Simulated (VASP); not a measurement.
The system is CaB2.

```
Ca B
1.0
     3.61000    0.00000    0.00000
    -1.80500    3.12635    0.00000
     0.00000    0.00000    3.97100
Ca B
1 2
Direct
  0.00000 0.00000 0.00000
  0.33333 0.66667 0.50000
  0.66667 0.33333 0.50000
```

- Program: VASP 6.6.1
- Task: relaxation of cell and atoms
- Functional: r2SCAN
- Potentials or basis: VASP PAW PBE potentials, release 64 (Ca_sv, B)
- Cutoff: 550 eV
- k mesh: 6 × 6 × 5
- Occupations: methfessel-paxton, width 0.1 eV
- Spin: no spin polarisation

At the start: pressure -17.2 GPa; volume 14.94 Å³/atom.

**Question.** How do energy, volume and symmetry change on relaxing?

**Answer.** Over 7 steps the energy falls by 281.7 meV/atom and the volume is 12.24 Å³/atom (-18.1 %); space group P6/mmm (No. 191, to 0.1 Å) before and after.

The path:
```
step  energy change (eV)  largest force (eV/Å)  pressure (GPa)  volume (Å³)
   1              0.0000                0.0000          -17.20        44.82
   2             -0.8055                0.0000            6.53        35.04
   3             -0.8217                0.0000            2.72        35.98
   4             -0.8218                0.0000            2.09        36.14
   5             -0.8445                0.0000           -0.19        36.81
   6             -0.8447                0.0000           -0.45        36.88
   7             -0.8450                0.0000            0.10        36.72
```

Final structure:
```
Ca B
1.0
     3.22828    0.00000    0.00000
    -1.61414    2.79577    0.00000
     0.00000    0.00000    4.06795
Ca B
1 2
Direct
  0.00000 0.00000 0.00000
  0.33333 0.66667 0.50000
  0.66667 0.33333 0.50000
```

Caveat: the volume moved by over 15 % at a fixed basis, so the end points are rough; the PAW data sets were made with another functional, which shifts forces and pressure a little.

The r2SCAN cell relaxation behind this (3 atoms in its input) took 6.2 min of wall time on one MPI rank of Intel Xeon 8481C. Launch command: `mpirun -np 1 vasp_std > vasp.out`. The host was shared, so the time is rough.
